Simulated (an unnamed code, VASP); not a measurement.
**One calculation of GeB4P, two programs**

```
Ge B P
1.0
     2.94896    0.00000    0.00000
     0.00000    2.94896    0.00000
     0.00000    0.00000    6.54932
Ge B P
1 4 1
Cartesian
  0.0000 0.0000 0.0000
  1.4745 0.0000 4.7504
  0.0000 1.4745 1.7989
  1.4745 0.0000 1.7989
  0.0000 1.4745 4.7504
  1.4745 1.4745 3.2747
```

Change from the starting cell: species swapped into the Mg4SiGe type (P4/mmm, No. 123).

Alike in both runs: functional PBE; k mesh 4 × 4 × 4; occupations gaussian, width 0.1 eV; no spin polarisation.

The unnamed code relaxed the structure, and its values are those at the end. VASP's run is a single point on that final structure, the one shown.

```csv
,VASP,unnamed code
version,VASP 6.6.1,unnamed code
potentials or method,"VASP PAW PBE potentials, release 64 (Ge_d, B, P)","scalar-relativistic, plane waves, PAW"
plane-wave cutoff (eV),520,420
valence electrons in the cell,31,31
```

|  | VASP | unnamed code | unnamed code less VASP |
| --- | --- | --- | --- |
| gap on the k mesh at the Fermi level (eV) | none | none | - |
| pressure (GPa) | -0.2 | 0.0 | +0.19 |
| rms of the force components (eV/Å) | 0.003 | 0.003 | -0.0006 |

A gap of «none» marks a metal or a gap that the smearing closes.

The k mesh is coarse, so the values compare programs but aren't converged.

Time and hardware:

|  | unnamed code | VASP |
| --- | --- | --- |
| wall time | 45 s | not given |
| run on | 1 thread | 1 core |
| processor | Arm Neoverse V1 | Intel Xeon Platinum 8559C (Emerald Rapids) |
| launch command | `dft run input.yaml --threads 1 --pin off --max-ram 2560MiB --backend cpu --events-out ev --progress --plain --runs-dir out` | `mpirun -np 1 vasp_std > vasp.out` |

Each time is that of a single run on a shared host, so it is rough. The unnamed code's time covers its whole relaxation, of 16 steps. The unnamed code was a development build. These times show the scale of the cost.
